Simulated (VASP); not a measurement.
## Ga2AgAs2: single point with PBE+D3(BJ)

The system is Ga2AgAs2, a slab with vacuum.

```xyz
5
Lattice="4.0137 0.0000 0.0000 0.0000 4.0137 0.0000 0.0000 0.0000 21.6701" Properties=species:S:1:pos:R:3 pbc="T T T"
As    0.0000    2.0069    4.0000
As    2.0069    0.0000    6.9620
Ga    2.0069    2.0069    5.4191
Ga    0.0000    0.0000    8.3701
Ag    2.0069    0.0000   10.8701
```

* Program: VASP 6.6.1
* Task: single point
* Functional: PBE
* Dispersion: D3(BJ)
* Potentials or basis: VASP PAW PBE potentials, release 64 (As, Ga_d, Ag)
* Cutoff: 520 eV
* k mesh: 7 × 7 × 1
* Occupations: gaussian, width 0.05 eV
* Spin: collinear spin
* Starting moments: [0.0, 0.0, 0.0, 0.0, 1.0] μB
* Dipole correction: yes
* Further INCAR settings: ALGO = Normal; EDIFF = 1e-06; NBANDS = 36

| Property | Result |
| --- | --- |
| Largest force | 0.851 eV/Å |
| Net moment | 0.14 μB per cell |
| Site moments | As +0.05, +0.01; Ga -0.00, +0.00; Ag +0.01 μB |
| Valence electrons inside the program's atomic spheres | As 2.66, 2.79; Ga 11.63, 11.51; Ag 9.66 |
| Dispersion energy per atom | -0.208 eV |

Forces on the atoms (eV/Å):
```
As   0.000  0.000  0.171
As   0.000  0.000 -0.255
Ga   0.000  0.000 -0.087
Ga   0.000  0.000  0.851
Ag   0.000  0.000 -0.680
```

Levels at points of the mesh, in eV from the Fermi level:
Spin up:
```tsv
k point	band 19	band 20	band 21	band 22	band 23	band 24	band 25	band 26	band 27	band 28
(0.00, 0.00, 0.00)	-2.80	-1.68	-1.39	-1.01	-0.31	0.88	0.89	2.10	2.57	2.97
```
Spin down:
```tsv
k point	band 21	band 22	band 23	band 24	band 25	band 26
(0.00, 0.00, 0.00)	-1.37	-0.99	-0.28	0.91	1.00	2.11
```

It took 10 min on 1 thread of Intel(R) Xeon(R) Processor (Emerald Rapids) (shared host), peak memory 0.69 GiB.
